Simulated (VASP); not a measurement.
# AgCl (Cmcm) in VASP: notebook, part 2 of 2

VASP 6.6.1.

## (3) Single point, PBE

This run uses another cell than the first one, of 20.40 Å³/atom.

Contents of INCAR:

```
PREC = Accurate
ENCUT = 520
EDIFF = 1E-7
ISMEAR = -1
SIGMA = 0.05
LREAL = False
LASPH = True
NELM = 80
ALGO = Normal
ISIF = 2
LWAVE = False
LCHARG = False
GGA = PE
NBANDS = 26
```

Contents of KPOINTS:

```
regular mesh
0
Gamma
  8 8 7
```

Contents of POSCAR:

```
AgCl
1.0
    1.8709097030     -5.5565952358      0.0000000000
    1.8709097030      5.5565952358      0.0000000000
    0.0000000000      0.0000000000      3.9240373500
Ag Cl
2 2
Direct
    0.6034446000      0.3965554000      0.2500000000
    0.3965554000      0.6034446000      0.7500000000
    0.1345512700      0.8654487300      0.7500000000
    0.8654487300      0.1345512700      0.2500000000
```

Potentials or basis: VASP PAW PBE potentials, release 64 (Ag, Cl).

The run is started by

```
> cat potpaw_PBE.64/Ag/POTCAR potpaw_PBE.64/Cl/POTCAR > POTCAR
> mpirun -np 1 vasp_std > vasp.out
```

OUTCAR:

```text
PREC = Accurate
   ENCUT = 520
   EDIFF = 1E-7
   ISMEAR = -1
   LREAL = False
   LASPH = True
   NELM = 80
   ISIF = 2
   GGA = PE

 ion  position               nearest neighbor table
   1  0.603  0.397  0.250-   3 2.73   3 2.73   3 2.73   3 2.73   4 2.91   2 3.02   2 3.02
   2  0.397  0.603  0.750-   4 2.73   4 2.73   4 2.73   4 2.73   3 2.91   1 3.02   1 3.02
   3  0.135  0.865  0.750-   1 2.73   1 2.73   1 2.73   1 2.73   2 2.91
   4  0.865  0.135  0.250-   2 2.73   2 2.73   2 2.73   2 2.73   1 2.91

  LATTYP: Found a base centered orthorhombic cell.
 ALAT       =     3.7418194060
 B/A-ratio  =     2.9699964819
 C/A-ratio  =     1.0486976853

  Lattice vectors:

 A1 = (   1.8709097030,  -5.5565952358,   0.0000000000)
 A2 = (   1.8709097030,   5.5565952358,   0.0000000000)
 A3 = (   0.0000000000,   0.0000000000,   3.9240373500)

Analysis of symmetry for initial positions (statically):
=====================================================================
 Subroutine PRICEL returns:
 Original cell was already a primitive cell.

[... 173 lines left out ...]
  energy without entropy =      -10.64713990  energy(sigma->0) =      -10.64718249

 E-fermi :   4.5508     XC(G=0): -10.2526

 val. band max:        4.2634488516   @ k =   0.2500   0.2500   0.0000
 cond. band min:       4.7232604726   @ k =   0.0000   0.0000   0.0000
 fundamental gap:      0.4598116211
 Fermi energy:         4.5507835460

 k-point     1 :       0.0000    0.0000    0.0000
  band No.  band energies     occupation
      1     -10.9177      2.00000
      2     -10.3131      2.00000
      3      -0.2706      2.00000
      4       0.8016      2.00000
      5       1.0085      2.00000
      6       1.1347      2.00000
[... 685 lines left out ...]
     25      13.8379      0.00000
     26      14.3772      0.00000

 [... further k-points ...]

------------------------ aborting loop because EDIFF is reached ----------------------------------------

  FORCE on cell =-STRESS in cart. coord.  units (eV):
  Direction    XX          YY          ZZ          XY          YZ          ZX
  --------------------------------------------------------------------------------------
  -------------------------------------------------------------------------------------
  Total        0.7612595      0.8457507      0.7562412      0.0000000      0.0000000      0.0000000
  in kB       14.9492215     16.6084171     14.8506756      0.0000000      0.0000000      0.0000000
  external PRESSURE =      15.4694381 kB  Pullay stress =       0.0000000 kB

 VOLUME and BASIS-vectors are now :
 -----------------------------------------------------------------------------
  energy-cutoff  :      520.00
  volume of cell :       81.59
      direct lattice vectors                 reciprocal lattice vectors
     1.870909703 -5.556595236  0.000000000     0.267249670 -0.089983160  0.000000000
     1.870909703  5.556595236  0.000000000     0.267249670  0.089983160  0.000000000
     0.000000000  0.000000000  3.924037350     0.000000000  0.000000000  0.254839572

 POSITION                                       TOTAL-FORCE (eV/Angst)
 -----------------------------------------------------------------------------------
      1.87091     -1.14960      0.98101         0.000000     -0.014269      0.000000
      1.87091      1.14960      2.94303         0.000000      0.014269     -0.000000
      1.87091      4.06130      2.94303         0.000000     -0.003076     -0.000000
      1.87091     -4.06130      0.98101         0.000000      0.003076     -0.000000
 -----------------------------------------------------------------------------------
    total drift:                                0.000000     -0.000000      0.000000

  FREE ENERGIE OF THE ION-ELECTRON SYSTEM (eV)
  ---------------------------------------------------
  free  energy   TOTEN  =       -10.6472250767 eV

  energy  without entropy=      -10.6471399048  energy(sigma->0) =      -10.64718249
```

OSZICAR:

```text
N       E                     dE             d eps       ncg     rms          rms(c)
DAV:   1     0.237290824132E+03    0.23729E+03   -0.17854E+04  4368   0.129E+03
DAV:   2     0.175557937861E+01   -0.23554E+03   -0.22418E+03  4934   0.285E+02
DAV:   3    -0.110088590584E+02   -0.12764E+02   -0.12656E+02  5150   0.674E+01
DAV:   4    -0.111430860014E+02   -0.13423E+00   -0.13413E+00  4936   0.753E+00
DAV:   5    -0.111449246467E+02   -0.18386E-02   -0.18386E-02  5224   0.909E-01    0.875E+00
DAV:   6    -0.106540328832E+02    0.49089E+00   -0.88996E-01  4832   0.105E+01    0.612E+00
DAV:   7    -0.106528028371E+02    0.12300E-02   -0.38841E-01  4614   0.346E+00    0.284E+00
DAV:   8    -0.106474090668E+02    0.53938E-02   -0.19580E-02  4790   0.134E+00    0.627E-01
DAV:   9    -0.106471099327E+02    0.29913E-03   -0.43371E-03  4936   0.683E-01    0.685E-02
DAV:  10    -0.106471810784E+02   -0.71146E-04   -0.29398E-04  4910   0.120E-01    0.454E-02
DAV:  11    -0.106472277153E+02   -0.46637E-04   -0.56700E-05  4502   0.723E-02    0.229E-02
DAV:  12    -0.106472248110E+02    0.29043E-05   -0.91146E-06  4778   0.412E-02    0.515E-03
DAV:  13    -0.106472251600E+02   -0.34902E-06   -0.18986E-06  4656   0.735E-03    0.224E-03
DAV:  14    -0.106472250767E+02    0.83339E-07   -0.15874E-07  3378   0.379E-03
   1 F= -.10647225E+02 E0= -.10647182E+02  d E =-.851719E-04
```

stdout:

```text
POSCAR found type information on POSCAR AgCl
 POSCAR found :  2 types and       4 ions
 scaLAPACK will be used
 LDA part: xc-table for (Slater+PW92), standard interpolation
 POSCAR, INCAR and KPOINTS ok, starting setup
 FFT: planning ... GRIDC
 FFT: planning ... GRID_SOFT
 FFT: planning ... GRID
 WAVECAR not read
 entering main loop
```

Wall time 86 s (1 thread of Intel Xeon 6975P-C (Granite Rapids), shared host); peak memory 0.33 GiB.

What came out:

```yaml
Free_energy: -10.6472 eV
Pressure: 1.5 GPa
Largest_force: 0.014 eV/Å
Band_gap_on_the_k_mesh: 0.46 eV (least direct gap 1.96 eV)
```

Forces on the atoms (eV/Å):
```
Ag   0.000 -0.014  0.000
Ag   0.000  0.014  0.000
Cl   0.000 -0.003  0.000
Cl   0.000  0.003  0.000
```

Stress tensor (GPa, compression positive):
```
1.49 0.00 0.00
0.00 1.66 0.00
0.00 0.00 1.49
```

Levels at points of the mesh, in eV from the valence-band top:
```tsv
k point	band 16	band 17	band 18	band 19	band 20	band 21
(0.00, 0.00, 0.00)	-1.80	-1.67	-1.50	0.46	3.13	7.71
(0.50, 0.00, 0.00)	-1.04	-0.07	-0.01	3.11	5.19	5.80
(0.50, 0.50, 0.00)	-1.68	-1.63	-1.48	2.04	3.63	6.40
```

Caveat: semilocal functionals underestimate gaps, and a narrow one can read as zero.
